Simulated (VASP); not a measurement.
# AgRh in VASP: notebook, part 2 of 2

VASP 6.6.1. The steps go on from the part before.

## (4) Single point, PBEsol (volume scaled by 1.06)

The input, INCAR:

```
PREC = Accurate ; ENCUT = 520
EDIFF = 1E-7 ; ISMEAR = -1
SIGMA = 0.05 ; LREAL = False
LASPH = True ; NELM = 100
ALGO = Normal ; ISIF = 2
LWAVE = False ; LCHARG = False
GGA = PS ; NBANDS = 20
```

The input, KPOINTS:

```
regular mesh
0
Gamma
  11 11 6
```

The input, POSCAR:

```
AgRh
1.0
    2.8320645439      0.0000000000      0.0000000000
   -1.4160322720      2.4526398402      0.0000000000
    0.0000000000      0.0000000000      4.9029122571
Ag Rh
1 1
Direct
    0.0000000000      0.0000000000      0.5000000000
    0.6666666667      0.3333333333      0.0000000000
```

Potentials or basis: VASP PAW PBE potentials, release 64 (Ag, Rh_pv).

Started as:

```console
> cat potpaw_PBE.64/Ag/POTCAR potpaw_PBE.64/Rh_pv/POTCAR > POTCAR
> mpirun -np 1 vasp_std > vasp.out
```

OUTCAR:

```text
PREC = Accurate
   ENCUT = 520
   EDIFF = 1E-7
   ISMEAR = -1
   LREAL = False
   LASPH = True
   NELM = 100
   ISIF = 2
   GGA = PS

 ion  position               nearest neighbor table
   1  0.000  0.000  0.500-   2 2.95   2 2.95   2 2.95   2 2.95   2 2.95   2 2.95
   2  0.667  0.333  0.000-   1 2.95   1 2.95   1 2.95   1 2.95   1 2.95   1 2.95

  LATTYP: Found a hexagonal cell.
 ALAT       =     2.8320645439
 C/A-ratio  =     1.7312148721

  Lattice vectors:

[... 737 lines left out ...]
 [... further k-points ...]

------------------------ aborting loop because EDIFF is reached ----------------------------------------

  FORCE on cell =-STRESS in cart. coord.  units (eV):
  Direction    XX          YY          ZZ          XY          YZ          ZX
  --------------------------------------------------------------------------------------
  -------------------------------------------------------------------------------------
  Total       -3.7107824     -3.7107824     -3.4608343      0.0000000     -0.0000000     -0.0000000
  in kB     -174.5761929   -174.5761929   -162.8172246      0.0000000     -0.0000000     -0.0000000
  external PRESSURE =    -170.6565368 kB  Pullay stress =       0.0000000 kB

 VOLUME and BASIS-vectors are now :
 -----------------------------------------------------------------------------
  energy-cutoff  :      520.00
  volume of cell :       34.06
      direct lattice vectors                 reciprocal lattice vectors
     2.832064544  0.000000000  0.000000000     0.353099297  0.203861974  0.000000000
    -1.416032272  2.452639840  0.000000000     0.000000000  0.407723949  0.000000000
     0.000000000  0.000000000  4.902912257     0.000000000  0.000000000  0.203960411

 POSITION                                       TOTAL-FORCE (eV/Angst)
 -----------------------------------------------------------------------------------
      0.00000      0.00000      2.45146        -0.000000      0.000000      0.000000
      1.41603      0.81755      0.00000         0.000000      0.000000      0.000000
 -----------------------------------------------------------------------------------
    total drift:                               -0.000000      0.000000      0.000000

  FREE ENERGIE OF THE ION-ELECTRON SYSTEM (eV)
  ---------------------------------------------------
  free  energy   TOTEN  =       -10.6629259549 eV

  energy  without entropy=      -10.6355704177  energy(sigma->0) =      -10.64924819
```

OSZICAR:

```text
N       E                     dE             d eps       ncg     rms          rms(c)
DAV:   1     0.213911506395E+03    0.21391E+03   -0.15616E+04  2568   0.138E+03
DAV:   2    -0.733069630095E+01   -0.22124E+03   -0.21471E+03  2656   0.371E+02
DAV:   3    -0.115553660769E+02   -0.42247E+01   -0.41963E+01  2880   0.576E+01
DAV:   4    -0.115788408427E+02   -0.23475E-01   -0.23472E-01  2820   0.427E+00
DAV:   5    -0.115791817461E+02   -0.34090E-03   -0.34090E-03  2904   0.539E-01    0.863E+00
DAV:   6    -0.107109574606E+02    0.86822E+00   -0.31267E+00  2740   0.198E+01    0.516E+00
DAV:   7    -0.106879737128E+02    0.22984E-01   -0.41781E-01  2704   0.629E+00    0.225E+00
DAV:   8    -0.106706553512E+02    0.17318E-01   -0.18128E-01  2692   0.421E+00    0.172E+00
DAV:   9    -0.106630036245E+02    0.76517E-02   -0.24749E-02  2820   0.139E+00    0.114E-01
DAV:  10    -0.106629401216E+02    0.63503E-04   -0.75328E-04  2804   0.178E-01    0.461E-02
DAV:  11    -0.106629264376E+02    0.13684E-04   -0.94304E-05  2852   0.885E-02    0.745E-03
DAV:  12    -0.106629260158E+02    0.42178E-06   -0.17199E-06  2840   0.142E-02    0.318E-03
DAV:  13    -0.106629259549E+02    0.60861E-07   -0.19862E-07  2360   0.428E-03
   1 F= -.10662926E+02 E0= -.10649248E+02  d E =-.273555E-01
```

Run time: 20 s. Hardware: 1 thread of Intel Xeon Platinum 8375C at 2.90GHz (Ice Lake), shared host; peak memory 0.18 GiB.

What came out:

```yaml
Free_energy: -10.6629 eV
Pressure: -17.1 GPa
Band_gap_on_the_k_mesh: zero (band 13 reaches 8.75 eV, above the bottom of band 14 at 7.57 eV)
```

Caveat: the PAW data sets were made with another functional, which shifts forces and pressure a little.

## (5) Single point, PBE (atoms moved at random)

The input, INCAR:

```
SYSTEM = AgRh
PREC = Accurate
ENCUT = 520
EDIFF = 1E-6
ISMEAR = -1
SIGMA = 0.05
LREAL = .FALSE.
LASPH = .TRUE.
NELM = 80
ALGO = Fast
ISIF = 2
LWAVE = .FALSE.
LCHARG = .FALSE.
GGA = PE
NBANDS = 20
```

The input, KPOINTS:

```
Automatic mesh
0
G
  11 11 6
  0 0 0
```

The input, POSCAR:

```
AgRh
1.0
    2.7775881998      0.0000000000      0.0000000000
   -1.3887940999      2.4054619423      0.0000000000
    0.0000000000      0.0000000000      4.8086020000
Ag Rh
1 1
Direct
   -0.0272880000     -0.0047970000      0.5034490000
    0.6713290000      0.3145220000     -0.0088590000
```

Started as:

```console
> cat potpaw_PBE.64/Ag/POTCAR potpaw_PBE.64/Rh_pv/POTCAR > POTCAR
> mpirun -np 1 vasp_std > vasp.out
```

It took 6.9 min on 1 thread of AMD EPYC 7R13 (Zen 3), shared host; peak memory 0.31 GiB.

Results (log left out):

- Free energy: -9.4338 eV
- Pressure: -2.0 GPa
- Largest force: 0.433 eV/Å
- Band gap on the k mesh: zero (band 13 reaches 9.87 eV, above the bottom of band 14 at 8.54 eV)

Forces in eV/Å, atoms in the order of the input:
```
Ag   0.111 -0.047 -0.416
Rh  -0.111  0.047  0.416
```

Stress tensor (GPa, compression positive):
```
-1.77 -0.59 -0.33
-0.59 -2.16  0.13
-0.33  0.13 -2.15
```

Levels at points of the mesh, in eV from the Fermi level:
```
           k point  band 11  band 12  band 13  band 14  band 15  band 16
(0.00, 0.00, 0.00)    -1.77    -1.75     0.10     0.17     0.22     5.34
(0.00, 0.00, 0.50)    -2.43    -1.61    -1.56     0.07     0.13    11.42
```

Caveat: the cell differs from its parent crystal (atoms moved at random).

## (6) Single point, PBE (atoms moved at random)

The input, INCAR:

```
PREC = Accurate
ENCUT = 520
EDIFF = 1E-7
ISMEAR = -1
SIGMA = 0.05
LREAL = F
LASPH = T
NELM = 60
ALGO = Fast
ISIF = 2
LWAVE = F
LCHARG = F
GGA = PE
NBANDS = 20
```

The input, KPOINTS:

```
regular mesh
0
Gamma
  11 11 6
```

POSCAR is that of step 5.

Potentials or basis: VASP PAW PBE potentials, release 64 (Ag, Rh_pv).

Started as:

```console
> cat potpaw_PBE.64/Ag/POTCAR potpaw_PBE.64/Rh_pv/POTCAR > POTCAR
> mpirun -np 1 vasp_std > vasp.out
```

Run time: 2 min. Hardware: 1 thread of Intel Xeon Platinum 8375C at 2.90GHz (Ice Lake), shared host; peak memory 0.34 GiB.

Results (log left out):

- Free energy: -9.4338 eV
- Pressure: -2.0 GPa
- Largest force: 0.433 eV/Å
- Band gap on the k mesh: zero (band 13 reaches 9.87 eV, above the bottom of band 14 at 8.54 eV)

Forces on the atoms (eV/Å):
```
Ag   0.111 -0.047 -0.416
Rh  -0.111  0.047  0.416
```

Stress tensor (GPa, compression positive):
```
-1.76 -0.59 -0.33
-0.59 -2.14  0.13
-0.33  0.13 -2.13
```

Levels at points of the mesh, in eV from the Fermi level:
| k point | band 11 | band 12 | band 13 | band 14 | band 15 | band 16 |
| --- | --- | --- | --- | --- | --- | --- |
| (0.00, 0.00, 0.00) | -1.77 | -1.75 | 0.10 | 0.17 | 0.22 | 5.34 |
| (0.00, 0.00, 0.50) | -2.43 | -1.61 | -1.56 | 0.07 | 0.13 | 11.42 |

Caveat: the cell differs from its parent crystal (atoms moved at random).

## (7) Overview

```csv
level,cell,gap on the mesh (eV),pressure (GPa)
PBEsol,"a = 2.740, b = 2.740, c = 4.744 Å, angles 90.0, 90.0, 120.0°, 2 atoms",none,-4.8
PBEsol,"a = 2.814, b = 2.814, c = 4.872 Å, angles 90.0, 90.0, 120.0°, 2 atoms",none,-15.3
PBEsol,"a = 2.832, b = 2.832, c = 4.903 Å, angles 90.0, 90.0, 120.0°, 2 atoms",none,-17.1
PBE,"a = 2.778, b = 2.778, c = 4.809 Å, angles 90.0, 90.0, 120.0°, 2 atoms",none,-2.0
```

Alike in all rows: task single point; potentials or basis VASP PAW PBE potentials, release 64 (Ag, Rh_pv); no spin polarisation; k mesh 11 × 11 × 6; cutoff (eV) 520; smearing fermi-dirac 0.05 eV.

Caveats: the PAW data sets were made with another functional, which shifts forces and pressure a little (some runs).

Total energies depend on the potentials used, so only differences within one code and one set of settings carry meaning.
